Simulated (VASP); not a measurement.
# MnO (R-3m) in VASP: further runs

The runs below take MnO through relaxation of shape and atoms at fixed volume, single point, with PBE+U.

All numbers are computed with VASP 6.6.1; they aren't measurements. Logs are shortened: lines on timing, memory, paths and dates and some standing lists are left out, and cuts for length are marked.

**1. The cell of the first run**

It takes space group R-3m (No. 166, trigonal). Conventional cell: a = 3.168 Å, b = 3.168 Å, c = 7.597 Å, α = 90.00°, β = 90.00°, γ = 120.00°. Mn (site symmetry -3m) has 6 O at 2.22 Å within 2.9 Å. O (site symmetry -3m) has 6 Mn at 2.22 Å within 2.9 Å.

**2. Relaxation of shape and atoms at fixed volume, PBE+U, collinear spin, antiferromagnetic start (11.00 Å³/atom)**

The input, INCAR:

```
  PREC = Accurate
  ENCUT = 600
  EDIFF = 1E-6
  ISMEAR = 0
  SIGMA = 0.05
  LREAL = F
  LASPH = T
  NELM = 150
  ALGO = Normal
  ISIF = 4
  LWAVE = F
  LCHARG = F
  ISPIN = 2
  MAGMOM = 4.66 -4.66 0 0
  LORBIT = 11
  LMAXMIX = 4
  LDAU = T
  LDAUTYPE = 2
  LDAUL = 2 -1
  LDAUU = 3.9 0
  LDAUJ = 0 0
  LDAUPRINT = 1
  GGA = PE
  IBRION = 2
  NSW = 60
  EDIFFG = -0.01
```

The input, KPOINTS:

```
Automatic mesh
0
Gamma
  8 8 8
```

The input, POSCAR:

```
MnO
1.0
   -2.1773524853     -2.1773524853      4.4174586879
   -4.4174586879     -2.1773524853      2.1773524853
   -2.1773524853     -4.4174586879      2.1773524853
Mn O
2 2
Direct
    0.0000000000      0.0000000000      0.0000000000
    0.5000000000      0.5000000000      0.5000000000
    1.2499999999     -0.7500000001     -0.7500000001
    1.7500000001     -0.2499999999     -0.2499999999
```

Potentials or basis: VASP PAW PBE potentials, release 64 (Mn_pv, O).

Started as:

```sh
$ cat potpaw_PBE.64/Mn_pv/POTCAR potpaw_PBE.64/O/POTCAR > POTCAR
$ mpirun -np 1 vasp_std > vasp.out
```

OUTCAR:

```text
PREC = Accurate
   ENCUT = 600
   EDIFF = 1E-6
   ISMEAR = 0
   LREAL = F
   LASPH = T
   NELM = 150
   ISIF = 4
   ISPIN = 2
   LORBIT = 11
   GGA = PE
   IBRION = 2
   NSW = 60
   EDIFFG = -0.01

 ion  position               nearest neighbor table
   1  0.000  0.000  0.000-   4 2.22   3 2.22   4 2.22   3 2.22   3 2.22   4 2.22   2 3.12   2 3.12
                             2 3.12   2 3.12   2 3.12   2 3.12
   2  0.500  0.500  0.500-   3 2.22   3 2.22   3 2.22   4 2.22   4 2.22   4 2.22   1 3.12   1 3.12
                             1 3.12   1 3.12   1 3.12   1 3.12
   3  0.250  0.250  0.250-   2 2.22   2 2.22   2 2.22   1 2.22   1 2.22   1 2.22
   4  0.750  0.750  0.750-   2 2.22   2 2.22   2 2.22   1 2.22   1 2.22   1 2.22

  LATTYP: Found a trigonal (rhomboedric) cell.
 ALAT       =     5.3847626642
 COS(alpha) =     0.8269370571

  Lattice vectors:

 A1 = (  -2.1773524853,  -2.1773524853,   4.4174586879)
 A2 = (  -4.4174586879,  -2.1773524853,   2.1773524853)
 A3 = (  -2.1773524853,  -4.4174586879,   2.1773524853)

Analysis of symmetry for initial positions (statically):
=====================================================================
 Subroutine PRICEL returns following result:

  LATTYP: Found a trigonal (rhomboedric) cell.
 ALAT       =     3.1237725809
 COS(alpha) =     0.4857451455
[... 12 lines left out ...]
 Subroutine GETGRP returns: Found 12 space group operations
 (whereof 12 operations were pure point group operations)
 out of a pool of 12 trial point group operations.

The static configuration has the point symmetry D_3d.

Analysis of symmetry for dynamics (positions and initial velocities):
=====================================================================
 Subroutine PRICEL returns following result:

  LATTYP: Found a trigonal (rhomboedric) cell.
 ALAT       =     3.1237725809
 COS(alpha) =     0.4857451455
[... 12 lines left out ...]
 Subroutine GETGRP returns: Found 12 space group operations
 (whereof 12 operations were pure point group operations)
 out of a pool of 12 trial point group operations.

The dynamic configuration has the point symmetry D_3d.

Analysis of structural, dynamic, and magnetic symmetry:
=====================================================================
 Subroutine PRICEL returns following result:

  LATTYP: Found a trigonal (rhomboedric) cell.
 ALAT       =     3.1237725809
 COS(alpha) =     0.4857451455
[... 12 lines left out ...]
 Subroutine GETGRP returns: Found 12 space group operations
 (whereof 12 operations were pure point group operations)
 out of a pool of 12 trial point group operations.

The overall configuration has the point symmetry D_3d.

 Subroutine INISYM returns: Found 12 space group operations
 (whereof 12 operations are pure point group operations),
 and found     2 'primitive' translations

----------------------------------------------------------------------------------------

                                     Primitive cell

  volume of cell :      22.0097

  direct lattice vectors                    reciprocal lattice vectors
[... 145 lines left out ...]
spin component  2

  0.0208  0.0002  0.0018  0.0002 -0.0000
  0.0002  0.0208  0.0009 -0.0002 -0.0016
  0.0018  0.0009  0.0808  0.0009 -0.0000
  0.0002 -0.0002  0.0009  0.0208  0.0016
 -0.0000 -0.0016 -0.0000  0.0016  0.0808

 occupancies and eigenvectors

  o =  0.0204  v =  0.0000  0.0000  0.0000  0.0000  0.0000 -0.5774  0.5774  0.0000  0.5774 -0.0000      0.0000  0.0000  0.0000  0.0000  0.0000  0.0000  0.0000  0.0000  0.0000  0.0000
  o =  0.0209  v =  0.0000  0.0000  0.0000  0.0000  0.0000 -0.7621 -0.1288  0.0352 -0.6334  0.0135      0.0000  0.0000  0.0000  0.0000  0.0000  0.0000  0.0000  0.0000  0.0000  0.0000
  o =  0.0209  v =  0.0000  0.0000  0.0000  0.0000  0.0000  0.2913  0.8057 -0.0135 -0.5144  0.0352      0.0000  0.0000  0.0000  0.0000  0.0000  0.0000  0.0000  0.0000  0.0000  0.0000
  o =  0.0808  v =  0.0000  0.0000  0.0000  0.0000  0.0000  0.0308  0.0144  0.9986  0.0163  0.0361      0.0000  0.0000  0.0000  0.0000  0.0000  0.0000  0.0000  0.0000  0.0000  0.0000
  o =  0.0808  v =  0.0000  0.0000  0.0000  0.0000  0.0000 -0.0011 -0.0272 -0.0361  0.0261  0.9986      0.0000  0.0000  0.0000  0.0000  0.0000  0.0000  0.0000  0.0000  0.0000  0.0000
  o =  0.9357  v =  0.5774 -0.5774  0.0000 -0.5774  0.0000  0.0000  0.0000  0.0000  0.0000  0.0000      0.0000  0.0000  0.0000  0.0000  0.0000  0.0000  0.0000  0.0000  0.0000  0.0000
  o =  0.9361  v =  0.8011  0.5370  0.0058  0.2641 -0.0011  0.0000  0.0000  0.0000  0.0000  0.0000      0.0000  0.0000  0.0000  0.0000  0.0000  0.0000  0.0000  0.0000  0.0000  0.0000
  o =  0.9361  v =  0.1576 -0.6150  0.0011  0.7726  0.0058  0.0000  0.0000  0.0000  0.0000  0.0000      0.0000  0.0000  0.0000  0.0000  0.0000  0.0000  0.0000  0.0000  0.0000  0.0000
  o =  0.9752  v = -0.0001 -0.0042  0.0304  0.0041 -0.9995  0.0000  0.0000  0.0000  0.0000  0.0000      0.0000  0.0000  0.0000  0.0000  0.0000  0.0000  0.0000  0.0000  0.0000  0.0000
  o =  0.9752  v =  0.0048  0.0023 -0.9995  0.0025 -0.0304  0.0000  0.0000  0.0000  0.0000  0.0000      0.0000  0.0000  0.0000  0.0000  0.0000  0.0000  0.0000  0.0000  0.0000  0.0000

atom =   2  type =  1  l = 2

 onsite density matrix

spin component  1

  0.0208  0.0002  0.0018  0.0002 -0.0000
  0.0002  0.0208  0.0009 -0.0002 -0.0016
  0.0018  0.0009  0.0808  0.0009 -0.0000
  0.0002 -0.0002  0.0009  0.0208  0.0016
 -0.0000 -0.0016 -0.0000  0.0016  0.0808

spin component  2

  0.9359  0.0001 -0.0002  0.0001 -0.0000
  0.0001  0.9359 -0.0001 -0.0001  0.0002
 -0.0002 -0.0001  0.9752 -0.0001  0.0000
  0.0001 -0.0001 -0.0001  0.9359 -0.0002
 -0.0000  0.0002  0.0000 -0.0002  0.9752

 occupancies and eigenvectors

  o =  0.0204  v = -0.5774  0.5774  0.0000  0.5774 -0.0000  0.0000  0.0000  0.0000  0.0000  0.0000      0.0000  0.0000  0.0000  0.0000  0.0000  0.0000  0.0000  0.0000  0.0000  0.0000
  o =  0.0209  v = -0.7016  0.0099  0.0324 -0.7115  0.0192  0.0000  0.0000  0.0000  0.0000  0.0000      0.0000  0.0000  0.0000  0.0000  0.0000  0.0000  0.0000  0.0000  0.0000  0.0000
  o =  0.0209  v =  0.4165  0.8159 -0.0192 -0.3993  0.0324  0.0000  0.0000  0.0000  0.0000  0.0000      0.0000  0.0000  0.0000  0.0000  0.0000  0.0000  0.0000  0.0000  0.0000  0.0000
  o =  0.0808  v =  0.0228 -0.0065  0.7394  0.0293  0.6722  0.0000  0.0000  0.0000  0.0000  0.0000      0.0000  0.0000  0.0000  0.0000  0.0000  0.0000  0.0000  0.0000  0.0000  0.0000
  o =  0.0808  v = -0.0207 -0.0301 -0.6722  0.0094  0.7394  0.0000  0.0000  0.0000  0.0000  0.0000      0.0000  0.0000  0.0000  0.0000  0.0000  0.0000  0.0000  0.0000  0.0000  0.0000
  o =  0.9357  v =  0.0000  0.0000  0.0000  0.0000  0.0000  0.5774 -0.5774  0.0000 -0.5774  0.0000      0.0000  0.0000  0.0000  0.0000  0.0000  0.0000  0.0000  0.0000  0.0000  0.0000
  o =  0.9361  v =  0.0000  0.0000  0.0000  0.0000  0.0000  0.7498  0.6548  0.0054  0.0951 -0.0023      0.0000  0.0000  0.0000  0.0000  0.0000  0.0000  0.0000  0.0000  0.0000  0.0000
  o =  0.9361  v =  0.0000  0.0000  0.0000  0.0000  0.0000  0.3231 -0.4878  0.0023  0.8109  0.0054      0.0000  0.0000  0.0000  0.0000  0.0000  0.0000  0.0000  0.0000  0.0000  0.0000
  o =  0.9752  v =  0.0000  0.0000  0.0000  0.0000  0.0000 -0.0003 -0.0043  0.0623  0.0040 -0.9980      0.0000  0.0000  0.0000  0.0000  0.0000  0.0000  0.0000  0.0000  0.0000  0.0000
  o =  0.9752  v =  0.0000  0.0000  0.0000  0.0000  0.0000  0.0048  0.0021 -0.9980  0.0026 -0.0623      0.0000  0.0000  0.0000  0.0000  0.0000  0.0000  0.0000  0.0000  0.0000  0.0000

 number of electron      38.0000004 magnetization      -0.0000000

 Free energy of the ion-electron system (eV)
  ---------------------------------------------------
  ext. energy  EPLUGINS =         0.00000000
  ---------------------------------------------------
  free energy    TOTEN  =       -31.08675170 eV

  energy without entropy =      -31.08675170  energy(sigma->0) =      -31.08675170

 E-fermi :   6.1469     XC(G=0): -11.7978

 val. band max:        5.9498850642   @ k =   0.5000   0.5000   0.5000
 cond. band min:       7.7227203789   @ k =   0.0000   0.0000   0.0000
 fundamental gap:      1.7728353147
 Fermi energy:         6.1468522822

 spin component 1

 k-point     1 :       0.0000    0.0000    0.0000
  band No.  band energies     occupation
      1     -42.9397      1.00000
      2     -42.8919      1.00000
      3     -42.8919      1.00000
      4     -38.0287      1.00000
      5     -37.9812      1.00000
      6     -37.9812      1.00000
[... 1241 lines left out ...]
     22      10.9054      0.00000
     23      11.1296      0.00000

 [... further k-points ...]

------------------------ aborting loop because EDIFF is reached ----------------------------------------

  FORCE on cell =-STRESS in cart. coord.  units (eV):
  Direction    XX          YY          ZZ          XY          YZ          ZX
  --------------------------------------------------------------------------------------
  -------------------------------------------------------------------------------------
  Total        1.2069249      1.2069249      1.2069249     -0.0174676      0.0174676      0.0174676
  in kB       43.9285510     43.9285510     43.9285510     -0.6357714      0.6357714      0.6357714
  external PRESSURE =      43.9285510 kB  Pullay stress =       0.0000000 kB

 VOLUME and BASIS-vectors are now :
 -----------------------------------------------------------------------------
  energy-cutoff  :      600.00
  volume of cell :       44.02
      direct lattice vectors                 reciprocal lattice vectors
    -2.177352485 -2.177352485  4.417458688     0.110803482  0.110803482  0.335603925
    -4.417458688 -2.177352485  2.177352485    -0.335603925  0.110803482 -0.110803482
    -2.177352485 -4.417458688  2.177352485     0.110803482 -0.335603925 -0.110803482

 POSITION                                       TOTAL-FORCE (eV/Angst)
 -----------------------------------------------------------------------------------
      0.00000      0.00000      0.00000         0.000000      0.000000      0.000000
     -4.38608     -4.38608      4.38608         0.000000      0.000000      0.000000
     -2.19304     -2.19304      2.19304        -0.000000      0.000000     -0.000000
     -6.57912     -6.57912      6.57912         0.000000     -0.000000     -0.000000
 -----------------------------------------------------------------------------------
    total drift:                                0.000000     -0.000000      0.000000

  FREE ENERGIE OF THE ION-ELECTRON SYSTEM (eV)
  ---------------------------------------------------
  free  energy   TOTEN  =       -31.0867517018 eV

  energy  without entropy=      -31.0867517017  energy(sigma->0) =      -31.08675170

 reached required accuracy - stopping structural energy minimisation

 total charge

# of ion       s       p       d       tot
------------------------------------------
    1        0.205   6.181   4.962  11.348
    2        0.205   6.181   4.962  11.348
    3        1.552   3.452   0.000   5.004
    4        1.552   3.452   0.000   5.004
--------------------------------------------------
tot          3.513  19.266   9.925  32.704

 magnetization (x)

# of ion       s       p       d       tot
------------------------------------------
    1        0.021   0.021   4.525   4.566
    2       -0.021  -0.021  -4.525  -4.566
    3        0.000   0.000   0.000   0.000
    4        0.000   0.000   0.000   0.000
--------------------------------------------------
tot          0.000   0.000  -0.000  -0.000
```

Run time: 5.7 min. Hardware: 1 thread of Intel Xeon 8259CL, shared host; peak memory 0.47 GiB.

Results:

```
Free energy                                           : -31.0868 eV
Pressure after relaxing                               : 4.4 GPa
Band gap on the k mesh                                : 1.77 eV
Net moment                                            : 0.00 μB per cell
Site moments                                          : Mn +4.57, -4.57; O +0.00 μB
Valence electrons inside the program's atomic spheres : Mn 11.35; O 5.00
```

Stress tensor (GPa, compression positive):
```
 4.39 -0.06  0.06
-0.06  4.39  0.06
 0.06  0.06  4.39
```

Final structure:
```yaml
crystal:
  lattice:
    - [-2.17735, -2.17735, 4.41746]
    - [-4.41746, -2.17735, 2.17735]
    - [-2.17735, -4.41746, 2.17735]
  atoms:
    - { symbol: Mn, position: [0.00000, 0.00000, 0.00000] }
    - { symbol: Mn, position: [0.50000, 0.50000, 0.50000] }
    - { symbol: O, position: [0.25000, 0.25000, 0.25000] }
    - { symbol: O, position: [0.75000, 0.75000, 0.75000] }
```

Levels at points of the mesh, in eV from the valence-band top:
Spin up:
| k point | band 17 | band 18 | band 19 | band 20 | band 21 | band 22 |
| --- | --- | --- | --- | --- | --- | --- |
| (0.00, 0.00, 0.00) | -1.64 | -0.60 | -0.60 | 1.77 | 4.71 | 4.77 |
| (0.50, 0.00, 0.00) | -1.82 | -0.54 | -0.25 | 3.60 | 5.35 | 5.66 |
| (0.50, 0.50, 0.00) | -1.99 | -0.37 | -0.27 | 3.83 | 5.53 | 5.63 |
| (0.50, 0.50, 0.50) | -2.11 | 0.00 | 0.00 | 3.84 | 4.16 | 4.70 |
Spin down:
| k point | band 16 | band 17 | band 18 | band 19 | band 20 | band 21 | band 22 | band 23 |
| --- | --- | --- | --- | --- | --- | --- | --- | --- |
| (0.00, 0.00, 0.00) | -1.77 | -1.64 | -0.60 | -0.60 | 1.77 | 4.71 | 4.77 | 4.77 |
| (0.50, 0.00, 0.00) | -2.35 | -1.82 | -0.54 | -0.25 | 3.60 | 5.35 | 5.66 | 5.74 |
| (0.50, 0.50, 0.00) | -2.35 | -1.99 | -0.37 | -0.27 | 3.83 | 5.53 | 5.63 | 5.67 |
| (0.50, 0.50, 0.50) | -2.45 | -2.11 | 0.00 | 0.00 | 3.84 | 4.16 | 4.70 | 4.70 |

Eigenvalues of the final occupation matrices:
| site | spin | trace | eigenvalues |
| --- | --- | --- | --- |
| site 1 d | 1 | 4.76 | 0.94 0.94 0.94 0.98 0.98 |
| site 1 d | 2 | 0.22 | 0.02 0.02 0.02 0.08 0.08 |
| site 2 d | 1 | 0.22 | 0.02 0.02 0.02 0.08 0.08 |
| site 2 d | 2 | 4.76 | 0.94 0.94 0.94 0.98 0.98 |

**3. Single point, PBE+U, collinear spin, antiferromagnetic start (11.23 Å³/atom)**

This run uses another cell than the first one, of 11.23 Å³/atom.

The input, INCAR:

```
SYSTEM = MnO
PREC = Accurate
ENCUT = 700
EDIFF = 1E-6
ISMEAR = 0
SIGMA = 0.05
LREAL = .False.
LASPH = .True.
NELM = 200
ALGO = Normal
ISIF = 2
LWAVE = .False.
LCHARG = .False.
ISPIN = 2
MAGMOM = 4.68 -4.68 0 0
LORBIT = 11
LMAXMIX = 4
LDAU = .True.
LDAUTYPE = 2
LDAUL = 2 -1
LDAUU = 3.9 0
LDAUJ = 0 0
LDAUPRINT = 1
GGA = PE
NBANDS = 33
GGA_COMPAT = .False.
```

The input, KPOINTS:

```
regular mesh
0
Gamma
  8 8 8
  0 0 0
```

The input, POSCAR:

```
MnO
1.0
   -2.1923691839     -2.1923691839      4.4479248830
   -4.4479248830     -2.1923691839      2.1923691839
   -2.1923691839     -4.4479248830      2.1923691839
Mn O
2 2
Direct
    0.0000000000      0.0000000000      0.0000000000
    0.5000000000      0.5000000000      0.5000000000
    1.2499999999     -0.7500000001     -0.7500000001
    1.7500000001     -0.2499999999     -0.2499999999
```

Potentials or basis: VASP PAW PBE potentials, release 64 (Mn_sv, O).

Started as:

```sh
$ cat potpaw_PBE.64/Mn_sv/POTCAR potpaw_PBE.64/O/POTCAR > POTCAR
$ mpirun -np 1 vasp_std > vasp.out
```

Wall time 8.8 min (1 thread of Intel Xeon Platinum 8488C (Sapphire Rapids), shared host); peak memory 0.52 GiB.

Results (log left out):

- Free energy: -30.8344 eV
- Pressure: 0.0 GPa
- Band gap on the k mesh: 1.64 eV
- Net moment: 0.00 μB per cell
- Site moments: Mn +4.46, -4.46; O +0.00 μB
- Valence electrons inside the program's atomic spheres: Mn 12.87; O 4.99

Levels at points of the mesh, in eV from the valence-band top:
Spin up:
```csv
k point,band 18,band 19,band 20,band 21,band 22,band 23,band 24,band 25
"(0.00, 0.00, 0.00)",-1.75,-1.63,-0.59,-0.59,1.64,4.63,4.68,4.68
"(0.50, 0.00, 0.00)",-2.21,-1.73,-0.52,-0.24,3.52,5.27,5.58,5.68
"(0.50, 0.50, 0.00)",-2.21,-1.88,-0.36,-0.27,3.75,5.44,5.54,5.60
"(0.50, 0.50, 0.50)",-2.43,-2.03,0.00,0.00,3.74,4.02,4.61,4.61
```
Spin down:
| k point | band 17 | band 18 | band 19 | band 20 | band 21 | band 22 | band 23 | band 24 | band 25 | band 26 |
| --- | --- | --- | --- | --- | --- | --- | --- | --- | --- | --- |
| (0.00, 0.00, 0.00) | -1.75 | -1.75 | -1.63 | -0.59 | -0.59 | 1.64 | 4.63 | 4.68 | 4.68 | 5.41 |
| (0.50, 0.00, 0.00) | -2.71 | -2.21 | -1.73 | -0.52 | -0.24 | 3.52 | 5.27 | 5.58 | 5.68 | 5.91 |
| (0.50, 0.50, 0.00) | -2.65 | -2.21 | -1.88 | -0.36 | -0.27 | 3.75 | 5.44 | 5.54 | 5.60 | 5.94 |
| (0.50, 0.50, 0.50) | -2.43 | -2.43 | -2.03 | 0.00 | 0.00 | 3.74 | 4.02 | 4.61 | 4.61 | 4.90 |

Eigenvalues of the final occupation matrices:
```csv
site,spin,trace,eigenvalues
site 1 d,1,4.61,0.91 0.91 0.91 0.94 0.94
site 1 d,2,0.16,0.01 0.01 0.01 0.06 0.06
site 2 d,1,0.16,0.01 0.01 0.01 0.06 0.06
site 2 d,2,4.61,0.91 0.91 0.91 0.94 0.94
```
